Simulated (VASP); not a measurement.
# Mo (Im-3m) in VASP: single point with PBE

Aim: the single point of Mo with PBE.

Everything below comes from runs of VASP 6.6.1. Logs are shortened: lines on timing, memory, paths and dates and some standing lists are left out, and cuts for length are marked.

**1. The cell of the first run**

It takes space group Im-3m (No. 229, cubic). The conventional cell has a = 3.162 Å, b = 3.162 Å, c = 3.162 Å, α = 90.00°, β = 90.00°, γ = 90.00°. Mo (site symmetry m-3m) has 14 Mo at 2.74 to 3.16 Å within 3.6 Å.

**2. Single point, PBE**

Contents of INCAR:

```
ALGO = Normal ; EDIFF = 1E-6
ENCUT = 500 ; GGA = PE
GGA_COMPAT = F ; ISIF = 2
ISMEAR = -1 ; LASPH = T
LCHARG = T ; LELF = T
LREAL = F ; LVHAR = T
LWAVE = F ; NBANDS = 13
NELM = 120 ; PREC = Accurate
SIGMA = 0.05
```

Contents of KPOINTS:

```
k-points
0
Gamma
  15 15 15
```

Contents of POSCAR:

```
Mo
1.0
   -1.5808008634      1.5808008634      1.5808008634
    1.5808008634     -1.5808008634      1.5808008634
    1.5808008634      1.5808008634     -1.5808008634
Mo
1
Direct
    0.0000000000      0.0000000000      0.0000000000
```

Potentials or basis: VASP PAW PBE potentials, release 64 (Mo_sv).

The run is started by

```bash
cat potpaw_PBE.64/Mo_sv/POTCAR > POTCAR
mpirun -np 1 vasp_std > vasp.out
```

OUTCAR:

```text
EDIFF = 1E-6
   ENCUT = 500
   GGA = PE
   ISIF = 2
   ISMEAR = -1
   LASPH = T
   LREAL = F
   NELM = 120
   PREC = Accurate

 ion  position               nearest neighbor table
   1  0.000  0.000  0.000-

  LATTYP: Found a body centered cubic cell.
 ALAT       =     3.1616017268

  Lattice vectors:

 A1 = (  -1.5808008634,   1.5808008634,   1.5808008634)
 A2 = (   1.5808008634,  -1.5808008634,   1.5808008634)
 A3 = (   1.5808008634,   1.5808008634,  -1.5808008634)

Analysis of symmetry for initial positions (statically):
=====================================================================
 Subroutine PRICEL returns:
 Original cell was already a primitive cell.

 Routine SETGRP: Setting up the symmetry group for a
 body centered cubic supercell.

 Subroutine GETGRP returns: Found 48 space group operations
 (whereof 48 operations were pure point group operations)
 out of a pool of 48 trial point group operations.

The static configuration has the point symmetry O_h .

Analysis of symmetry for dynamics (positions and initial velocities):
=====================================================================
 Subroutine PRICEL returns:
 Original cell was already a primitive cell.

 Routine SETGRP: Setting up the symmetry group for a
 body centered cubic supercell.

 Subroutine GETGRP returns: Found 48 space group operations
 (whereof 48 operations were pure point group operations)
 out of a pool of 48 trial point group operations.

The dynamic configuration has the point symmetry O_h .

 Subroutine INISYM returns: Found 48 space group operations
 (whereof 48 operations are pure point group operations),
 and found     1 'primitive' translations

----------------------------------------------------------------------------------------

                                     Primitive cell

  volume of cell :      15.8013

  direct lattice vectors                    reciprocal lattice vectors
    -1.580800863  1.580800863  1.580800863     0.000000000  0.316295374  0.316295374
     1.580800863 -1.580800863  1.580800863     0.316295374  0.000000000  0.316295374
     1.580800863  1.580800863 -1.580800863     0.316295374  0.316295374  0.000000000

  length of vectors
     2.738027412  2.738027412  2.738027412     0.447309207  0.447309207  0.447309207

  position of ions in fractional coordinates (direct lattice)
     0.000000000  0.000000000  0.000000000

  ion indices of the primitive-cell ions
   primitive index   ion index
                 1           1

----------------------------------------------------------------------------------------

 KPOINTS: k-points

Automatic generation of k-mesh.
 Grid dimensions read from file:
 generate k-points for:   15   15   15

 Generating k-lattice:

  Cartesian coordinates                     Fractional coordinates (reciprocal lattice)
     0.000000000  0.021086358  0.021086358     0.066666667  0.000000000  0.000000000
     0.021086358  0.000000000  0.021086358     0.000000000  0.066666667  0.000000000
     0.021086358  0.021086358  0.000000000     0.000000000  0.000000000  0.066666667

  Length of vectors
     0.029820614  0.029820614  0.029820614

  Shift w.r.t. Gamma in fractional coordinates (k-lattice)
     0.000000000  0.000000000  0.000000000

 Subroutine IBZKPT returns following result:
 ===========================================

 Found    120 irreducible k-points:

 Following reciprocal coordinates:
            Coordinates               Weight
  0.000000  0.000000  0.000000      1.000000
  0.066667  0.000000  0.000000     12.000000
  0.133333  0.000000  0.000000     12.000000
  0.200000  0.000000  0.000000     12.000000
  0.266667  0.000000  0.000000     12.000000
  0.333333  0.000000  0.000000     12.000000
[... 16 lines left out ...]
  0.333333  0.200000  0.000000     48.000000
  0.400000  0.200000  0.000000     24.000000
 [... further k-points ...]
   k-points           NKPTS =    120   k-points in BZ     NKDIM =    120   number of bands    NBANDS=     13
   number of dos      NEDOS =    301   number of ions     NIONS =      1
   total plane-waves  NPLWV =   8000
   dimension x,y,z NGX =    20 NGY =   20 NGZ =   20
   dimension x,y,z NGXF=    40 NGYF=   40 NGZF=   40
   ions per type =               1
   NGX,Y,Z   is equivalent  to a cutoff of  12.14, 12.14, 12.14 a.u.
   NGXF,Y,Z  is equivalent  to a cutoff of  24.29, 24.29, 24.29 a.u.
 SYSTEM =  unknown system
   PREC   = accura    normal or accurate (medium, high low for compatibility)
   ISTART =      0    job   : 0-new  1-cont  2-samecut
   ICHARG =      2    charge: 1-file 2-atom 10-const
   ISPIN  =      1    spin polarized calculation?
   LNONCOLLINEAR =      F non collinear calculations
   LSORBIT =      F    spin-orbit coupling
   LASPH  =      T    aspherical Exc in radial PAW
   ENCUT  =  500.0 eV  36.75 Ry    6.06 a.u.   4.99  4.99  4.99*2*pi/ulx,y,z
   NELM   =    120;   NELMIN=  2; NELMDL= -5     # of ELM steps
   EDIFF  = 0.1E-05   stopping-criterion for ELM
   LREAL  =      F    real-space projection
   EDIFFG = 0.1E-04   stopping-criterion for IOM
   NSW    =      0    number of steps for IOM
   IBRION =     -1    ionic relax: 0-MD 1-quasi-New 2-CG
   NFREE  =      0    steps in history (QN), initial steepest desc. (CG)
   ISIF   =      2    stress and relaxation
   ISYM   =      2    0-nonsym 1-usesym 2-fastsym
   POTIM  = 0.5000    time-step for ionic-motion
   TEBEG  =    0.0;   TEEND  =   0.0 temperature during run
   PSTRESS=    0.0 pullay stress
   NELECT =      14.0000    total number of electrons
   NUPDOWN=      -1.0000    fix difference up-down
   EMIN   =  10.00;   EMAX   =-10.00  energy-range for DOS
   EFERMI =   0.00;   METHOD = LEGACY
   ISMEAR =    -1;   SIGMA  =   0.05  broadening in eV -4-tet -1-fermi 0-gaus
   EFERMI_NEDOS =   21; number of points for ismear=-14 and -15
   IALGO  =     38    algorithm
   IMIX   =      4    mixing-type and parameters
     AMIX     =   0.40;   BMIX     =  1.00
     AMIX_MAG =   1.60;   BMIX_MAG =  1.00
  volume/ion in A,a.u.               =      15.80       106.63
  Fermi-wavevector in a.u.,A,eV,Ry     =   1.572366  2.971341 33.638163  2.472335
  Thomas-Fermi vector in A             =   2.673811
   LORBIT       =      0    0 simple, 1 ext, 2 COOP (PROOUT), +10 PAW based schemes
   GGA     = PE    functional components
   LHFCALC =     F    Hartree Fock is set to
   AEXX    =    0.0000 exact exchange contribution
   IVDW    =     0    specifies the selected vdW correction
   LEPSILON=     F    determine dielectric tensor
   LRPA    =     F    only Hartree local field effects (RPA)
 non-spin polarized calculation
  energy-cutoff  :      500.00
  volume of cell :       15.80
 maximum number of plane-waves:       414
   NGX =  9   NGY =  9   NGZ =  9

 number of electron      14.0000004 magnetization

 Free energy of the ion-electron system (eV)
  ---------------------------------------------------
  ext. energy  EPLUGINS =         0.00000000
  ---------------------------------------------------
  free energy    TOTEN  =       -10.93559235 eV

  energy without entropy =      -10.92987130  energy(sigma->0) =      -10.93273183

 E-fermi :  12.3692     XC(G=0): -13.3306

 val. band max:       12.3373358480   @ k =  -0.1333   0.1333   0.1333
 cond. band min:      12.3793820200   @ k =   0.0667   0.0667   0.0667
 fundamental gap:      0.0420461720
 Fermi energy:        12.3692292022

 k-point     1 :       0.0000    0.0000    0.0000
  band No.  band energies     occupation
      1     -48.8650      2.00000
      2     -22.1553      2.00000
      3     -22.1553      2.00000
      4     -22.1553      2.00000
      5       5.2205      2.00000
      6      11.0744      2.00000
      7      11.0744      2.00000
      8      11.0744      2.00000
      9      14.0599      0.00000
     10      14.0599      0.00000
     11      27.2361      0.00000
     12      27.2361      0.00000
     13      27.2361      0.00000

 k-point     2 :       0.0667    0.0000    0.0000
  band No.  band energies     occupation
      1     -48.8543      2.00000
      2     -22.2178      2.00000
      3     -22.1747      2.00000
      4     -22.1558      2.00000
      5       5.4147      2.00000
      6      10.9655      2.00000
      7      11.0560      2.00000
      8      11.2561      2.00000
      9      13.9017      0.00000
     10      14.0630      0.00000
     11      27.3793      0.00000
     12      27.5632      0.00000
     13      27.6107      0.00000

 k-point     3 :       0.1333    0.0000    0.0000
  band No.  band energies     occupation
      1     -48.8239      2.00000
      2     -22.3923      2.00000
      3     -22.2290      2.00000
      4     -22.1570      2.00000
      5       5.9559      2.00000
      6      10.6724      2.00000
      7      10.9697      2.00000
      8      11.7906      1.99998
      9      13.6002      0.00000
     10      14.0822      0.00000
     11      27.6728      0.00000
     12      28.4479      0.00000
     13      28.5058      0.00000

 k-point     4 :       0.2000    0.0000    0.0000
  band No.  band energies     occupation
      1     -48.7787      2.00000
      2     -22.6437      2.00000
      3     -22.3081      2.00000
      4     -22.1589      2.00000
      5       6.6936      2.00000
      6      10.2745      2.00000
      7      10.8306      2.00000
      8      12.6438      0.00821
      9      13.4644      0.00000
     10      14.1395      0.00000
     11      27.6626      0.00000
     12      28.9120      0.00000
     13      29.9670      0.00000

 k-point     5 :       0.2667    0.0000    0.0000
  band No.  band energies     occupation
      1     -48.7265      2.00000
      2     -22.9247      2.00000
      3     -22.3976      2.00000
      4     -22.1612      2.00000
      5       7.2958      2.00000
      6       9.8579      2.00000
      7      10.9544      2.00000
      8      13.5880      0.00000
      9      13.7520      0.00000
     10      14.2509      0.00000
     11      26.9521      0.00000
     12      28.1922      0.00000
     13      31.8225      0.00000
[... 257 lines left out ...]
 k-point    22 :       0.2667    0.2000   -0.0000
  band No.  band energies     occupation
      1     -48.6265      2.00000
      2     -23.2545      2.00000
      3     -22.6501      2.00000
      4     -22.2824      2.00000
      5       8.3289      2.00000
      6       9.4900      2.00000
      7      10.7616      2.00000
      8      13.6041      0.00000
      9      14.8432      0.00000
     10      17.6815      0.00000
     11      24.9905      0.00000
     12      26.5906      0.00000
     13      29.3939      0.00000

 k-point    23 :       0.3333    0.2000    0.0000
  band No.  band energies     occupation
      1     -48.6009      2.00000
      2     -23.3235      2.00000
      3     -22.7470      2.00000
      4     -22.2914      2.00000
      5       8.2104      2.00000
      6       9.4075      2.00000
      7      11.2547      2.00000
      8      13.8732      0.00000
      9      14.9830      0.00000
     10      19.1072      0.00000
     11      23.6519      0.00000
     12      25.5864      0.00000
     13      28.7701      0.00000

 k-point    24 :       0.4000    0.2000    0.0000
  band No.  band energies     occupation
      1     -48.5919      2.00000
      2     -23.3457      2.00000
      3     -22.7837      2.00000
      4     -22.2942      2.00000
      5       8.1478      2.00000
      6       9.3845      2.00000
      7      11.4547      2.00000
      8      13.9572      0.00000
      9      15.1018      0.00000
     10      19.7974      0.00000
     11      22.9772      0.00000
     12      25.1674      0.00000
     13      28.5871      0.00000

 [... further k-points ...]

------------------------ aborting loop because EDIFF is reached ----------------------------------------

  FORCE on cell =-STRESS in cart. coord.  units (eV):
  Direction    XX          YY          ZZ          XY          YZ          ZX
  --------------------------------------------------------------------------------------
  -------------------------------------------------------------------------------------
  Total        0.0545757      0.0545757      0.0545757     -0.0000000      0.0000000      0.0000000
  in kB        5.5337343      5.5337343      5.5337343     -0.0000000      0.0000000      0.0000000
  external PRESSURE =       5.5337343 kB  Pullay stress =       0.0000000 kB

 VOLUME and BASIS-vectors are now :
 -----------------------------------------------------------------------------
  energy-cutoff  :      500.00
  volume of cell :       15.80
      direct lattice vectors                 reciprocal lattice vectors
    -1.580800863  1.580800863  1.580800863     0.000000000  0.316295374  0.316295374
     1.580800863 -1.580800863  1.580800863     0.316295374  0.000000000  0.316295374
     1.580800863  1.580800863 -1.580800863     0.316295374  0.316295374  0.000000000

 POSITION                                       TOTAL-FORCE (eV/Angst)
 -----------------------------------------------------------------------------------
      0.00000      0.00000      0.00000        -0.000000      0.000000      0.000000
 -----------------------------------------------------------------------------------
    total drift:                                0.000000      0.000000      0.000000

  FREE ENERGIE OF THE ION-ELECTRON SYSTEM (eV)
  ---------------------------------------------------
  free  energy   TOTEN  =       -10.9355923526 eV

  energy  without entropy=      -10.9298713011  energy(sigma->0) =      -10.93273183
```

It took 14 s on 1 thread of Intel Xeon 8481C, shared host; peak memory 0.14 GiB.

Results:

* Free energy: -10.9356 eV
* Pressure: 0.6 GPa
* Band gap on the k mesh: zero (bands 7 and 8 overlap by 4.98 eV)

Levels at points of the mesh, in eV from the Fermi level:
| k point | band 5 | band 6 | band 7 | band 8 | band 9 | band 10 |
| --- | --- | --- | --- | --- | --- | --- |
| (0.00, 0.00, 0.00) | -7.15 | -1.29 | -1.29 | -1.29 | 1.69 | 1.69 |

The gap in the log of VASP goes by the Fermi energy; the results here count the filled bands.